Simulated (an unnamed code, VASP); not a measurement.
TlBr in VASP and in the unnamed code

```
CELL_PARAMETERS angstrom
3.98000 0.00000 0.00000
0.00000 3.98000 0.00000
0.00000 0.00000 3.98000
ATOMIC_POSITIONS crystal
Tl 0.00000 0.00000 0.00000
Br 0.50000 0.50000 0.50000
```

Alike in both runs: task relaxation of cell and atoms; functional PBE-based screened hybrid; k mesh 4 × 4 × 4; occupations fermi-dirac, width 0.05 eV; no spin polarisation.

```csv
,VASP,unnamed code
version,VASP 6.6.1,unnamed code
potentials or method,"VASP PAW PBE potentials, release 64 (Tl_d, Br)",unnamed-code PAW
plane-wave cutoff (eV),500,420
valence electrons in the cell,20,20
```

The unnamed code gave:

| Property | Result |
| --- | --- |
| gap on the k mesh at the Fermi level, each at its own relaxed structure (eV) | 2.51 |
| relaxed volume (Å³/atom) | 32.93 |
| relaxed cell length with the largest relative difference (Å) | 4.038 |

Question: Estimate VASP's values.

Answer: gap on the k mesh at the Fermi level, each at its own relaxed structure (eV): 2.52; relaxed volume (Å³/atom): 32.96; relaxed cell length with the largest relative difference (Å): 4.040.

VASP's potentials were made for PBE, not for PBE-based screened hybrid.

Spin-orbit coupling is off throughout. Noted on the unnamed code's run: the plane-wave basis is chosen anew once the cell has moved, so the energies of steps on either side of that aren't comparable.

Run times:

- unnamed code: 84 s of wall time on 2 threads of an Intel Xeon at 2.5 GHz (Skylake/Cascade Lake), started by `dft run input.yaml --threads 2 --pin off --max-ram 5632MiB --backend cpu --events-out ev --progress --plain --runs-dir out`.

Each run was timed once on a host shared with other jobs, which can slow it. The unnamed code's time covers its whole relaxation, of 4 steps. The unnamed code was a development build. These times show the scale of the cost.
